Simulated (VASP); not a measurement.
# CdSn2Te3 (R32) in VASP: notebook, part 2 of 2

VASP 6.6.1. Earlier steps stand in the parts before.

## Step 5: Single point, PBE

This run uses another cell than the first one, of 31.88 Å³/atom.

Input file INCAR:

```
ALGO = Normal
EDIFF = 1E-7
ENCUT = 520
GGA = PE
ISIF = 2
ISMEAR = 0
LASPH = True
LCHARG = True
LELF = True
LREAL = False
LVHAR = True
LWAVE = False
NBANDS = 38
NELM = 60
PREC = Accurate
SIGMA = 0.1
```

Input file KPOINTS:

```
k-points
0
Gamma
  6 6 6
```

Input file POSCAR:

```
CdSn2Te3
1.0
    3.6946709703      2.1331192812      4.0452479417
   -3.6946709703      2.1331192812      4.0452479417
    0.0000000000     -4.2662385566      4.0452479448
Cd Sn Te
1 2 3
Direct
    0.5000000000      0.5000000000      0.5000000000
    0.8356467273      0.8356467273      0.8356467273
    0.1643532727      0.1643532727      0.1643532727
    0.0000000000      0.3362093346      0.6637906654
    0.3362093346      0.6637906654      0.0000000000
    0.6637906654      0.0000000000      0.3362093346
```

Run with:

```console
cat potpaw_PBE.64/Cd/POTCAR potpaw_PBE.64/Sn_d/POTCAR potpaw_PBE.64/Te/POTCAR > POTCAR
mpirun -np 1 vasp_std > vasp.out
```

Run time: 3.3 min. Hardware: 1 thread of Intel Xeon Platinum 8488C (Sapphire Rapids), shared host; peak memory 0.45 GiB.

Results (log left out):

```yaml
Free_energy: -18.8747 eV
Pressure: -0.1 GPa
Largest_force: 0.008 eV/Å
Band_gap_on_the_k_mesh: zero (bands 29 and 30 overlap by 1.39 eV)
```

Forces in eV/Å, atoms in the order of the input:
```
Cd   0.000  0.000  0.000
Sn   0.000  0.000 -0.008
Sn   0.000  0.000  0.008
Te   0.000  0.000  0.000
Te   0.000  0.000  0.000
Te   0.000  0.000  0.000
```

Stress tensor (GPa, compression positive):
```
-0.19  0.00  0.00
 0.00 -0.19  0.00
 0.00  0.00 -0.03
```

Levels at points of the mesh, in eV from the Fermi level:
```csv
k point,band 27,band 28,band 29,band 30,band 31,band 32
"(0.00, 0.00, 0.00)",-1.82,-1.17,-1.17,-1.00,0.56,0.56
"(0.50, 0.00, 0.00)",-2.03,-1.02,0.16,1.32,1.45,1.81
"(0.50, 0.50, 0.00)",-1.31,-0.92,-0.63,0.50,1.72,1.94
"(0.50, 0.50, 0.50)",-0.37,-0.37,-0.36,1.54,2.02,2.27
```

Caveat: spin-orbit coupling is left out, which moves the levels of the heavy elements.

## Step 6: Relaxation of cell and atoms, PBE

Input file INCAR:

```
SYSTEM = CdSn2Te3
ALGO = Normal
EDIFF = 1E-7
EDIFFG = -0.04
ENCUT = 600
GGA = PE
IBRION = 2
ISIF = 3
ISMEAR = 0
LASPH = .TRUE.
LCHARG = .FALSE.
LREAL = .FALSE.
LWAVE = .FALSE.
NELM = 60
NSW = 90
PREC = Accurate
SIGMA = 0.1
```

Input file KPOINTS:

```
k-points
0
G
  6 6 6
  0 0 0
```

Input file POSCAR:

```
CdSn2Te3
1.0
    3.0706958900      1.7728671000      3.4748195100
   -3.0706958900      1.7728671000      3.4748195100
    0.0000000000     -3.5457341900      3.4748195100
Cd Sn Te
1 2 3
Direct
    0.5000000000      0.5000000000      0.5000000000
    0.8333333300      0.8333333300      0.8333333300
    0.1666666700      0.1666666700      0.1666666700
    0.0000000000      0.3333333300      0.6666666700
    0.3333333300      0.6666666700      0.0000000000
    0.6666666700      0.0000000000      0.3333333300
```

Potentials or basis: VASP PAW PBE potentials, release 64 (Cd, Sn_d, Te).

Run with:

```console
cat potpaw_PBE.64/Cd/POTCAR potpaw_PBE.64/Sn_d/POTCAR potpaw_PBE.64/Te/POTCAR > POTCAR
mpirun -np 1 vasp_std > vasp.out
```

Wall time 14 min (1 thread of Intel Xeon Platinum 8488C (Sapphire Rapids), shared host); peak memory 0.34 GiB.

Results (log left out):

```
Free energy                           : -18.8569 eV
Relaxed volume                        : 31.69 Å³/atom
Relaxed cell                          : a = 5.871 Å, b = 5.871 Å, c = 5.871 Å, α = 77.70°, β = 77.70°, γ = 77.70°
Space group after relaxing (to 0.1 Å) : R32 (No. 155)
Energy gained by relaxing             : 1586.9 meV/atom
Ionic steps                           : 10
Pressure after relaxing               : 0.0 GPa
Largest force after relaxing          : 0.014 eV/Å
Band gap on the k mesh                : zero (bands 29 and 30 overlap by 1.41 eV)
```

Forces on the atoms (eV/Å):
```
Cd   0.000  0.000  0.000
Sn   0.000  0.000  0.014
Sn   0.000  0.000 -0.014
Te  -0.004  0.008  0.000
Te   0.009  0.000  0.000
Te  -0.004 -0.008  0.000
```

Step by step:
```
step  energy change (eV)  largest force (eV/Å)  pressure (GPa)  volume (Å³)
   1              0.0000                0.4212           66.97       113.50
   2             -5.6042                0.1318           -6.45       298.54
   3             -9.3731                0.0550           -0.09       186.89
   4             -9.3750                0.0570            0.29       185.18
   5             -9.3727                0.0589            0.69       183.52
   6             -9.4837                0.0405            0.63       185.47
   7             -9.5151                0.0170            0.67       186.98
   8             -9.5151                0.0153            0.68       187.08
   9             -9.5210                0.0133           -0.18       190.99
  10             -9.5215                0.0138            0.00       190.14
```

Final structure:
```xyz
6
Lattice="3.6827 2.1262 4.0473 -3.6827 2.1262 4.0473 0.0000 -4.2524 4.0473" Properties=species:S:1:pos:R:3 pbc="T T T"
Cd    0.0000    0.0000    6.0709
Sn    0.0000    0.0000   10.1287
Sn    0.0000    0.0000    2.0132
Te    2.4477    0.0129    8.0946
Te   -1.2127    2.1262    4.0473
Te    2.4477   -0.0129    4.0473
```

Levels at points of the mesh, in eV from the Fermi level:
| k point | band 26 | band 27 | band 28 | band 29 | band 30 | band 31 | band 32 | band 33 |
| --- | --- | --- | --- | --- | --- | --- | --- | --- |
| (0.00, 0.00, 0.00) | -2.80 | -1.85 | -1.16 | -1.16 | -1.00 | 0.54 | 0.54 | 3.06 |
| (0.50, 0.00, 0.00) | -2.35 | -2.04 | -1.02 | 0.16 | 1.32 | 1.46 | 1.81 | 2.30 |
| (0.50, 0.50, 0.00) | -1.66 | -1.31 | -0.91 | -0.65 | 0.51 | 1.73 | 1.92 | 2.45 |
| (0.50, 0.50, 0.50) | -0.64 | -0.36 | -0.36 | -0.35 | 1.58 | 2.03 | 2.28 | 2.28 |

Caveat: the volume moved by over 15 % at a fixed basis, so the end points are rough; spin-orbit coupling is left out, which moves the levels of the heavy elements.

## Step 7: Overview

```tsv
task	cell	cutoff (eV)	gap on the mesh (eV)	pressure (GPa)	largest force (eV/Å)
single point	a = 4.965 Å, angles 76.4°, 6 atoms, atomic positions A	520	none	67.0	0.42
single point	a = 5.872 Å, angles 77.7°, 6 atoms, atomic positions B	520	none	0.0	-
single point	a = 5.879 Å, angles 77.9°, 6 atoms, atomic positions C	520	none	-0.1	0.01
relaxation of cell and atoms	relaxed from a = 4.965 Å, angles 76.4°, 6 atoms, atomic positions A	600	none	0.0	0.01
```

Alike in all rows: level PBE; potentials or basis VASP PAW PBE potentials, release 64 (Cd, Sn_d, Te); no spin polarisation; k mesh 6 × 6 × 6; smearing gaussian 0.1 eV.

Caveats: spin-orbit coupling is left out, which moves the levels of the heavy elements; the stress differs along the axes, from 60 to 81 GPa (at least some runs); the volume moved by over 15 % at a fixed basis, so the end points are rough (at least some runs).

Total energies depend on the potentials used, so only differences within one code and one set of settings carry meaning.
